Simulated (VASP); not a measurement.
Set up this calculation in VASP 6.6.1, as the native input.

```
Task                   : single point
Functional             : PBE
Potentials or basis    : VASP PAW PBE potentials, release 64 (K_sv, Cl, Sn_d, Te)
Cutoff                 : 400 eV
k mesh                 : 6 × 6 × 1
Occupations            : gaussian, width 0.05 eV
Spin                   : no spin polarisation
Dipole correction      : no
Further INCAR settings : ALGO = Normal; EDIFF = 1e-06; NBANDS = 86
```

The structure of KSnTeCl (an interface model) lies in POSCAR:

```
KSnTeCl
1.0
    4.5223808462      0.0000000000      0.0000000000
    0.0000000000      4.5223808462      0.0000000000
    0.0000000000      0.0000000000     25.5591756367
K Cl Sn Te
4 4 4 4
Direct
    0.0000000000      0.0000000000      0.0065614247
    0.5000000000      0.5000000000      0.1251678085
    0.0000000000      0.0000000000      0.2482195361
    0.5000000000      0.5000000000      0.3668222167
    0.5000000000      0.5000000000      0.0027509536
    0.0000000000      0.0000000000      0.1268164771
    0.5000000000      0.5000000000      0.2465915313
    0.0000000000      0.0000000000      0.3706777511
    0.0000000000      0.0000000000      0.5042730740
    0.5000000000      0.5000000000      0.6200579676
    0.0000000000      0.0000000000      0.7533230548
    0.5000000000      0.5000000000      0.8690966382
    0.5000000000      0.5000000000      0.5015962950
    0.0000000000      0.0000000000      0.6228104829
    0.5000000000      0.5000000000      0.7505723821
    0.0000000000      0.0000000000      0.8717827569
```

The input as run:

INCAR

```
SYSTEM = KSnTeCl
  PREC = Accurate
  ENCUT = 400
  EDIFF = 1E-6
  ISMEAR = 0
  SIGMA = 0.05
  LREAL = .FALSE.
  LASPH = .TRUE.
  NELM = 120
  ALGO = Normal
  ISIF = 2
  LWAVE = .FALSE.
  LCHARG = .TRUE.
  GGA = PE
  LELF = .TRUE.
  LVHAR = .TRUE.
  NBANDS = 86
  GGA_COMPAT = .FALSE.
```

KPOINTS

```
regular mesh
0
G
  6 6 1
  0 0 0
```

Potentials or basis: VASP PAW PBE potentials, release 64 (K_sv, Cl, Sn_d, Te).

Command:

```sh
$ cat potpaw_PBE.64/K_sv/POTCAR potpaw_PBE.64/Cl/POTCAR potpaw_PBE.64/Sn_d/POTCAR potpaw_PBE.64/Te/POTCAR > POTCAR
$ mpirun -np 1 vasp_std > vasp.out
```

Results of the run:

- Pressure: 0.6 GPa
- Largest force: 0.020 eV/Å
- Band gap on the k mesh: 0.95 eV

Caveat: spin-orbit coupling is left out, which moves the levels of the heavy elements.

Run time: 16 min on 1 thread of Intel Xeon 8259CL, on a shared host, peak memory 0.49 GiB.
